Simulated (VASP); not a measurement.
# ZrInSe3 (I4mm) in VASP: single point with PBE

Aim: the single point of ZrInSe3 with PBE.

Everything below comes from runs of VASP 6.6.1. Logs are shortened: lines on timing, memory, paths and dates and some standing lists are left out, and cuts for length are marked.

### Step 1. The cell of the first run

The structure is tetragonal, space group I4mm (No. 107). Conventional cell: a = 4.923 Å, b = 4.923 Å, c = 13.652 Å, α = 90.00°, β = 90.00°, γ = 90.00°. Within 3.6 Å of Zr (site symmetry 4mm) lie 4 Se at 2.77 Å and 4 In at 3.48 Å. In (site symmetry 4mm) has 5 Se at 2.45 to 2.73 Å within 3.2 Å. Se (site symmetry 2mm) has 2 In at 2.73 Å and 2 Zr at 2.77 Å and 4 Se at 3.48 Å within 3.6 Å. Within 3.2 Å of Se (site symmetry 4mm) lie 1 In at 2.45 Å.

The cell was generated, and may not be a known phase.

### Step 2. Single point, PBE

Input file INCAR:

```
  PREC = Accurate
  ENCUT = 500
  EDIFF = 1E-6
  ISMEAR = 0
  SIGMA = 0.15
  LREAL = False
  LASPH = True
  NELM = 120
  ALGO = Normal
  ISIF = 2
  LWAVE = False
  LCHARG = False
  GGA = PE
  NBANDS = 30
  GGA_COMPAT = False
```

Input file KPOINTS:

```
regular mesh
0
Gamma
  4 4 4
```

Input file POSCAR:

```
ZrInSe3
1.0
   -2.4614586748      2.4614586748      6.8261282615
    2.4614586748     -2.4614586748      6.8261282615
    2.4614586748      2.4614586748     -6.8261282615
Zr In Se
1 1 3
Direct
    1.0849752572      1.0849752572      0.0000000000
    0.5908559927      0.5908559927      0.0000000000
    0.1772653401      0.6772653401      0.5000000000
    0.6772653401      0.1772653401      0.5000000000
    0.4114070898      0.4114070898      0.0000000000
```

Potentials or basis: VASP PAW PBE potentials, release 64 (Zr_sv, In_d, Se).

The run is started by

```console
cat potpaw_PBE.64/Zr_sv/POTCAR potpaw_PBE.64/In_d/POTCAR potpaw_PBE.64/Se/POTCAR > POTCAR
mpirun -np 1 vasp_std > vasp.out
```

OUTCAR:

```text
PREC = Accurate
   ENCUT = 500
   EDIFF = 1E-6
   ISMEAR = 0
   LREAL = False
   LASPH = True
   NELM = 120
   ISIF = 2
   GGA = PE

 ion  position               nearest neighbor table
   1  0.085  0.085  0.000-   4 2.77   3 2.77   3 2.77   4 2.77   2 3.48   2 3.48   2 3.48   2 3.48

   2  0.591  0.591  0.000-   5 2.45   3 2.73   4 2.73   4 2.73   3 2.73   1 3.48   1 3.48   1 3.48
                             1 3.48
   3  0.177  0.677  0.500-   2 2.73   2 2.73   1 2.77   1 2.77
   4  0.677  0.177  0.500-   2 2.73   2 2.73   1 2.77   1 2.77
   5  0.411  0.411  0.000-   2 2.45

  LATTYP: Found a body centered tetragonal cell.
 ALAT       =     4.9229173496
 C/A-ratio  =     2.7732044951

  Lattice vectors:

 A1 = (  -2.4614586748,   2.4614586748,   6.8261282615)
 A2 = (   2.4614586748,  -2.4614586748,   6.8261282615)
 A3 = (   2.4614586748,   2.4614586748,  -6.8261282615)

Analysis of symmetry for initial positions (statically):
=====================================================================
 Subroutine PRICEL returns:
 Original cell was already a primitive cell.

 Routine SETGRP: Setting up the symmetry group for a
 body centered tetragonal supercell.

 Subroutine GETGRP returns: Found  8 space group operations
 (whereof  8 operations were pure point group operations)
 out of a pool of 16 trial point group operations.

The static configuration has the point symmetry C_4v.

Analysis of symmetry for dynamics (positions and initial velocities):
=====================================================================
 Subroutine PRICEL returns:
 Original cell was already a primitive cell.

 Routine SETGRP: Setting up the symmetry group for a
 body centered tetragonal supercell.

 Subroutine GETGRP returns: Found  8 space group operations
 (whereof  8 operations were pure point group operations)
 out of a pool of 16 trial point group operations.

The dynamic configuration has the point symmetry C_4v.

 Subroutine INISYM returns: Found  8 space group operations
 (whereof  8 operations are pure point group operations),
 and found     1 'primitive' translations

----------------------------------------------------------------------------------------

                                     Primitive cell

  volume of cell :     165.4320

  direct lattice vectors                    reciprocal lattice vectors
    -2.461458675  2.461458675  6.826128262     0.000000000  0.203131584  0.073247964
     2.461458675 -2.461458675  6.826128262     0.203131584  0.000000000  0.073247964
     2.461458675  2.461458675 -6.826128262     0.203131584  0.203131584  0.000000000

  length of vectors
     7.662479015  7.662479015  7.662479015     0.215934492  0.215934492  0.287271441

  position of ions in fractional coordinates (direct lattice)
     0.084975257  0.084975257  0.000000000
     0.590855993  0.590855993  0.000000000
     0.177265340  0.677265340  0.500000000
     0.677265340  0.177265340  0.500000000
     0.411407090  0.411407090  0.000000000

  ion indices of the primitive-cell ions
   primitive index   ion index
                 1           1
                 2           2
                 3           3
                 4           4
                 5           5

----------------------------------------------------------------------------------------

 KPOINTS: regular mesh

Automatic generation of k-mesh.
 Grid dimensions read from file:
 generate k-points for:    4    4    4

 Generating k-lattice:

  Cartesian coordinates                     Fractional coordinates (reciprocal lattice)
     0.000000000  0.050782896  0.018311991     0.250000000  0.000000000  0.000000000
     0.050782896  0.000000000  0.018311991     0.000000000  0.250000000  0.000000000
     0.050782896  0.050782896  0.000000000     0.000000000  0.000000000  0.250000000

  Length of vectors
     0.053983623  0.053983623  0.071817860

  Shift w.r.t. Gamma in fractional coordinates (k-lattice)
     0.000000000  0.000000000  0.000000000

 Subroutine IBZKPT returns following result:
 ===========================================

 Found     13 irreducible k-points:

 Following reciprocal coordinates:
            Coordinates               Weight
  0.000000  0.000000  0.000000      1.000000
  0.250000  0.000000 -0.000000      8.000000
  0.500000  0.000000 -0.000000      4.000000
  0.250000  0.250000 -0.000000      8.000000
  0.500000  0.250000 -0.000000     16.000000
 -0.250000  0.250000  0.000000      4.000000
  0.500000  0.500000 -0.000000      2.000000
  0.250000  0.250000  0.250000      2.000000
 -0.250000  0.250000  0.250000      4.000000
  0.500000  0.500000  0.250000      4.000000
 -0.250000  0.500000  0.250000      8.000000
 -0.250000 -0.250000  0.250000      2.000000
  0.500000  0.500000  0.500000      1.000000
   k-points           NKPTS =     13   k-points in BZ     NKDIM =     13   number of bands    NBANDS=     30
   number of dos      NEDOS =    301   number of ions     NIONS =      5
   total plane-waves  NPLWV = 175616
   dimension x,y,z NGX =    56 NGY =   56 NGZ =   56
   dimension x,y,z NGXF=   112 NGYF=  112 NGZF=  112
   ions per type =               1   1   3
   NGX,Y,Z   is equivalent  to a cutoff of  12.15, 12.15, 12.15 a.u.
   NGXF,Y,Z  is equivalent  to a cutoff of  24.30, 24.30, 24.30 a.u.
 SYSTEM =  unknown system
   PREC   = accura    normal or accurate (medium, high low for compatibility)
   ISTART =      0    job   : 0-new  1-cont  2-samecut
   ICHARG =      2    charge: 1-file 2-atom 10-const
   ISPIN  =      1    spin polarized calculation?
   LNONCOLLINEAR =      F non collinear calculations
   LSORBIT =      F    spin-orbit coupling
   LASPH  =      T    aspherical Exc in radial PAW
   ENCUT  =  500.0 eV  36.75 Ry    6.06 a.u.  13.97 13.97 13.97*2*pi/ulx,y,z
   NELM   =    120;   NELMIN=  2; NELMDL= -5     # of ELM steps
   EDIFF  = 0.1E-05   stopping-criterion for ELM
   LREAL  =      F    real-space projection
[... 7 lines left out ...]
   TEBEG  =    0.0;   TEEND  =   0.0 temperature during run
   PSTRESS=    0.0 pullay stress
   NELECT =      43.0000    total number of electrons
   NUPDOWN=      -1.0000    fix difference up-down
   EMIN   =  10.00;   EMAX   =-10.00  energy-range for DOS
   EFERMI =   0.00;   METHOD = LEGACY
   ISMEAR =     0;   SIGMA  =   0.15  broadening in eV -4-tet -1-fermi 0-gaus
   EFERMI_NEDOS =   21; number of points for ismear=-14 and -15
   IALGO  =     38    algorithm
   IMIX   =      4    mixing-type and parameters
     AMIX     =   0.40;   BMIX     =  1.00
     AMIX_MAG =   1.60;   BMIX_MAG =  1.00
  volume/ion in A,a.u.               =      33.09       223.28
  Fermi-wavevector in a.u.,A,eV,Ry     =   1.044779  1.974346 14.851621  1.091563
  Thomas-Fermi vector in A             =   2.179546
   LORBIT       =      0    0 simple, 1 ext, 2 COOP (PROOUT), +10 PAW based schemes
   GGA     = PE    functional components
   LHFCALC =     F    Hartree Fock is set to
   AEXX    =    0.0000 exact exchange contribution
   IVDW    =     0    specifies the selected vdW correction
   LEPSILON=     F    determine dielectric tensor
   LRPA    =     F    only Hartree local field effects (RPA)
 non-spin polarized calculation
 Gauss-broadening in eV      SIGMA  =   0.15
  energy-cutoff  :      500.00
  volume of cell :      165.43
 maximum number of plane-waves:      4244
   NGX = 27   NGY = 27   NGZ = 27

 number of electron      43.0000002 magnetization

 Free energy of the ion-electron system (eV)
  ---------------------------------------------------
  ext. energy  EPLUGINS =         0.00000000
  ---------------------------------------------------
  free energy    TOTEN  =       -22.58370852 eV

  energy without entropy =      -22.52735110  energy(sigma->0) =      -22.55552981

 E-fermi :   3.2032     XC(G=0):  -8.1894

 val. band max:        3.1753165719   @ k =   0.2500   0.2500  -0.0000
 cond. band min:       3.2160290194   @ k =   0.5000   0.0000  -0.0000
 fundamental gap:      0.0407124476
 Fermi energy:         3.2032400323

 k-point     1 :       0.0000    0.0000    0.0000
  band No.  band energies     occupation
      1     -47.4875      2.00000
      2     -25.5747      2.00000
      3     -25.4461      2.00000
      4     -25.4461      2.00000
      5     -12.0970      2.00000
      6     -12.0436      2.00000
[... 22 lines left out ...]
     29       7.0588      0.00000
     30       7.6127      0.00000

 k-point     2 :       0.2500    0.0000   -0.0000
  band No.  band energies     occupation
      1     -47.4874      2.00000
      2     -25.5740      2.00000
      3     -25.4526      2.00000
      4     -25.4460      2.00000
      5     -12.0664      2.00000
      6     -12.0205      2.00000
[... 22 lines left out ...]
     29       6.9809      0.00000
     30       7.8347      0.00000

 k-point     3 :       0.5000    0.0000   -0.0000
  band No.  band energies     occupation
      1     -47.4874      2.00000
      2     -25.5734      2.00000
      3     -25.4590      2.00000
      4     -25.4459      2.00000
      5     -12.0484      2.00000
      6     -11.9521      2.00000
[... 22 lines left out ...]
     29       7.7030      0.00000
     30       8.2679      0.00000

 k-point     4 :       0.2500    0.2500   -0.0000
  band No.  band energies     occupation
      1     -47.4874      2.00000
      2     -25.5734      2.00000
      3     -25.4524      2.00000
      4     -25.4520      2.00000
      5     -12.0222      2.00000
      6     -12.0157      2.00000
[... 253 lines left out ...]
     29       7.2767      0.00000
     30       7.4890      0.00000

 k-point    12 :      -0.2500   -0.2500    0.2500
  band No.  band energies     occupation
      1     -47.4875      2.00000
      2     -25.5747      2.00000
      3     -25.4461      2.00000
      4     -25.4461      2.00000
      5     -12.0970      2.00000
      6     -12.0472      2.00000
[... 22 lines left out ...]
     29       7.3047      0.00000
     30       7.3241      0.00000

 k-point    13 :       0.5000    0.5000    0.5000
  band No.  band energies     occupation
      1     -47.4875      2.00000
      2     -25.5747      2.00000
      3     -25.4461      2.00000
      4     -25.4461      2.00000
      5     -12.0970      2.00000
      6     -12.0507      2.00000
[... 22 lines left out ...]
     29       7.0390      0.00000
     30       7.0390      0.00000

------------------------ aborting loop because EDIFF is reached ----------------------------------------

  FORCE on cell =-STRESS in cart. coord.  units (eV):
  Direction    XX          YY          ZZ          XY          YZ          ZX
  --------------------------------------------------------------------------------------
  -------------------------------------------------------------------------------------
  Total        0.0834236      0.0834236      0.0799339      0.0000000     -0.0000000      0.0000000
  in kB        0.8079418      0.8079418      0.7741447      0.0000000     -0.0000000      0.0000000
  external PRESSURE =       0.7966761 kB  Pullay stress =       0.0000000 kB

 VOLUME and BASIS-vectors are now :
 -----------------------------------------------------------------------------
  energy-cutoff  :      500.00
  volume of cell :      165.43
      direct lattice vectors                 reciprocal lattice vectors
    -2.461458675  2.461458675  6.826128262     0.000000000  0.203131584  0.073247964
     2.461458675 -2.461458675  6.826128262     0.203131584  0.000000000  0.073247964
     2.461458675  2.461458675 -6.826128262     0.203131584  0.203131584  0.000000000

 POSITION                                       TOTAL-FORCE (eV/Angst)
 -----------------------------------------------------------------------------------
      0.00000      0.00000      1.16010         0.000000      0.000000     -0.000008
      0.00000      0.00000      8.06652         0.000000      0.000000     -0.017387
      2.46146      0.00000      2.42007        -0.000000      0.000000      0.015834
      0.00000      2.46146      2.42007         0.000000     -0.000000      0.015834
      0.00000      0.00000      5.61664         0.000000      0.000000     -0.014272
 -----------------------------------------------------------------------------------
    total drift:                                0.000001      0.000001      0.000411

  FREE ENERGIE OF THE ION-ELECTRON SYSTEM (eV)
  ---------------------------------------------------
  free  energy   TOTEN  =       -22.5837085156 eV

  energy  without entropy=      -22.5273510975  energy(sigma->0) =      -22.55552981
```

It took 3.4 min on 1 thread of Intel Xeon (Emerald Rapids), shared host; peak memory 0.45 GiB.

What came out:

| Quantity | Value |
| --- | --- |
| Free energy | -22.5837 eV |
| Pressure | 0.1 GPa |
| Largest force | 0.017 eV/Å |
| Band gap on the k mesh | zero (an odd number of electrons rules out a gap without spin polarisation) |

Forces on the atoms (eV/Å):
```
Zr   0.000  0.000  0.000
In   0.000  0.000 -0.017
Se   0.000  0.000  0.016
Se   0.000  0.000  0.016
Se   0.000  0.000 -0.014
```

Caveat: spin-orbit coupling is left out, which moves the levels of the heavy elements; an odd number of electrons without spin polarisation forces a metal; a magnetic or distorted state may lie lower.

The gap in the log of VASP goes by the Fermi energy; the results here count the filled bands.